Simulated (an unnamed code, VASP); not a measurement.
# AgCl in VASP and in the unnamed code

The input INCAR:

```
SYSTEM = AgCl
ALGO = Normal ; EDIFF = 1E-6
ENCUT = 520 ; GGA = PS
ISIF = 2 ; ISMEAR = -1
LASPH = .TRUE. ; LCHARG = .FALSE.
LREAL = .FALSE. ; LWAVE = .FALSE.
NBANDS = 26 ; NELM = 80
PREC = Accurate ; SIGMA = 0.03
```

KPOINTS

```
k-points
0
G
  9 9 8
  0 0 0
```

POSCAR

```
AgCl
1.0
    1.8431267268     -5.5472406873     -0.0184284277
    1.8986926792      5.5659497843      0.0371375247
    0.0196201868      0.0196201868      3.9240373500
Ag Cl
2 2
Direct
    0.3965554000      0.6034446000      0.7500000000
    0.6034446000      0.3965554000      0.2500000000
    0.8654487300      0.1345512700      0.2500000000
    0.1345512700      0.8654487300      0.7500000000
```

Input for the unnamed code:

```yaml
crystal:
  lattice:
    - [1.8431267268, -5.5472406873, -0.0184284277]
    - [1.8986926792, 5.5659497843, 0.0371375247]
    - [0.0196201868, 0.0196201868, 3.92403735]
  atoms:
    - { symbol: Ag, position: [0.3965554, 0.6034446, 0.75] }
    - { symbol: Ag, position: [0.6034446, 0.3965554, 0.25] }
    - { symbol: Cl, position: [0.86544873, 0.13455127, 0.25] }
    - { symbol: Cl, position: [0.13455127, 0.86544873, 0.75] }
kpoints:
  mp_grid: { grid: [9, 9, 8] }
  band_path:
    path:
      - [0.0, 0.0, 0.0]
      - [0.5, -0.5, 0.0]
      - [0.0, 0.0, 0.5]
      - [0.0, 0.0, 0.0]
      - [0.0, -0.5, 0.0]
      - [-0.5, 0.0, -0.5]
      - [0.0, 0.0, 0.0]
      - [0.0, -0.5, -0.5]
      - [-0.5, 0.0, 0.0]
    npoints: 5
scf:
  occupations: { method: fermi_dirac, width: 0.03 }
hamiltonian:
  xc: pbesol
  pseudopotentials: { kind: all_electron, lapw: { basis_error: 0.001 } }
output:
  forces: true
  stress: true
  eigenvalues: true
```

Change from the starting cell: equal xy, yz and zx shear strains of +1 %.

Alike in both runs: task single point; functional PBEsol; k mesh 9 × 9 × 8; occupations fermi-dirac, width 0.03 eV; no spin polarisation.

|  | VASP | unnamed code |
| --- | --- | --- |
| version | VASP 6.6.1 | unnamed code |
| potentials or method | VASP PAW PBE potentials, release 64 (Ag, Cl), cutoff 520 eV | all-electron LAPW, scalar-relativistic |

```tsv
	VASP	unnamed code	unnamed code less VASP
pressure (GPa)	-3.0	-2.9	+0.10
traceless stress, the component that is largest in VASP (GPa)	0.60	0.56	-0.033
rms of the force components (eV/Å)	0.016	0.014	-0.0013
```

VASP's potentials were made for PBE, not for PBEsol. Atom by atom the forces differ by 0.002 eV/Å (rms over components). The unnamed code ran all-electron here, and VASP with PAW potentials.

How long it took:

- unnamed code: 108 s of wall time on 1 thread of an Intel Xeon 6975P-C (Granite Rapids), started by `dft run input.yaml --threads 1 --pin off --max-ram 6144MiB --backend cpu --events-out ev --progress --plain --runs-dir out`.

Each time is that of a single run on a shared host, so it is rough. A run may also have computed things that aren't shown. The unnamed code was a development build.
